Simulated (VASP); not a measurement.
A run of VASP 6.6.1 is set up as follows.

The input INCAR:

```
ALGO = Normal
EDIFF = 1E-7
ENCUT = 520
GGA = PE
ISIF = 2
ISMEAR = 0
ISYM = 0
IVDW = 12
LASPH = T
LCHARG = F
LREAL = F
LWAVE = F
NBANDS = 49
NELM = 100
PREC = Accurate
SIGMA = 0.1
```

Contents of KPOINTS:

```
Automatic mesh
0
Gamma
  2 2 2
  0.5 0.5 0.5
```

File POSCAR:

```
Te2Mo
1.0
    5.8175480520     -0.6972284694      0.1874012138
   -0.6834972542      5.2880496549      0.1664275124
    0.1955807524      0.2017968562      7.2854064375
Te Mo
6 3
Direct
    0.7518762495      0.7158338022      0.2923186613
    0.5573626608      0.6901548846      0.8529030237
    0.7599513847      0.2654959555      0.6522481391
    0.2251541213      0.3946791356      0.2412978514
    0.1270508301      1.0257825346      0.9180213495
    0.2318359602      0.8912326418      0.4864347845
    0.5117723670      0.0428307549      0.1332532196
    0.8218218198      0.3639562780      0.0237078952
    0.2145353997      0.3769715515      0.6192231652
```

Potentials or basis: VASP PAW PBE potentials, release 64 (Te, Mo_sv).

Command:

```bash
$ cat potpaw_PBE.64/Te/POTCAR potpaw_PBE.64/Mo_sv/POTCAR > POTCAR
$ mpirun -np 1 vasp_std > vasp.out
```

(1) Estimate the pressure.

(2) Predict the largest force.

(3) What does it give for the band gap on the k mesh?

(4) What does it give for the dispersion energy per atom?

## Answers

(1) 0.1 GPa.

(2) 0.202 eV/Å.

(3) 0.30 eV (least direct gap 0.43 eV).

(4) -0.618 eV.

Caveat: the k points lie up to 0.61 Å⁻¹ apart; spin-orbit coupling is left out, which moves the levels of the heavy elements.

The PBE+D3(BJ) single point behind this (9 atoms in its input) took 38 s on one MPI rank of AMD EPYC 9R45 (Zen 5). The host was shared, so the time is rough.
